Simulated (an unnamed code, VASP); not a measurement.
BaB5 in VASP and in the unnamed code

```
Ba B
1.0
     4.95996    0.00000    0.00000
    -2.47998    4.29545    0.00000
     0.00000    0.00000    2.92989
Ba B
1 5
Direct
  0.00000 0.00000 0.00000
  0.50000 0.00000 0.50000
  0.50000 0.50000 0.50000
  0.00000 0.50000 0.50000
  0.33333 0.66667 0.00000
  0.66667 0.33333 0.00000
```

Change from the starting cell: species swapped into the HoCo5 type (P6/mmm, No. 191).

Alike in both runs: functional PBE; k mesh 12 × 12 × 12; occupations gaussian, width 0.1 eV; no spin polarisation.

The unnamed code relaxed the structure, and its values are those at the end. VASP's run is a single point on that final structure, the one shown.

|  | VASP | unnamed code |
| --- | --- | --- |
| version | VASP 6.6.1 | unnamed code |
| potentials or method | VASP PAW PBE potentials, release 64 (Ba_sv, B_h) | scalar-relativistic, plane waves, PAW |
| plane-wave cutoff (eV) | 1230 | 420 |
| valence electrons in the cell | 25 | 25 |

|  | VASP | unnamed code | unnamed code less VASP |
| --- | --- | --- | --- |
| gap on the k mesh at the Fermi level (eV) | none | none | - |
| pressure (GPa) | 3.8 | 0.0 | -3.84 |

A gap of «none» marks a metal or a gap that the smearing closes.

Neither program's run includes spin-orbit coupling.

Cost of the runs:

|  | VASP | unnamed code |
| --- | --- | --- |
| wall time | not given | 81 s |
| run on | 1 core | 1 thread |
| processor | Intel Xeon Platinum 8488C (Sapphire Rapids) | Intel Xeon Platinum 8259CL (Skylake/Cascade Lake) |
| launch command | `mpirun -np 1 vasp_std > vasp.out` | `dft run input.yaml --threads 1 --pin off --max-ram 2048MiB --backend cpu --events-out ev --progress --plain --runs-dir out` |

Each time is that of a single run on a host shared with other jobs, which can slow it. The unnamed code's time covers its whole relaxation, of 5 steps. The unnamed code was a development build.
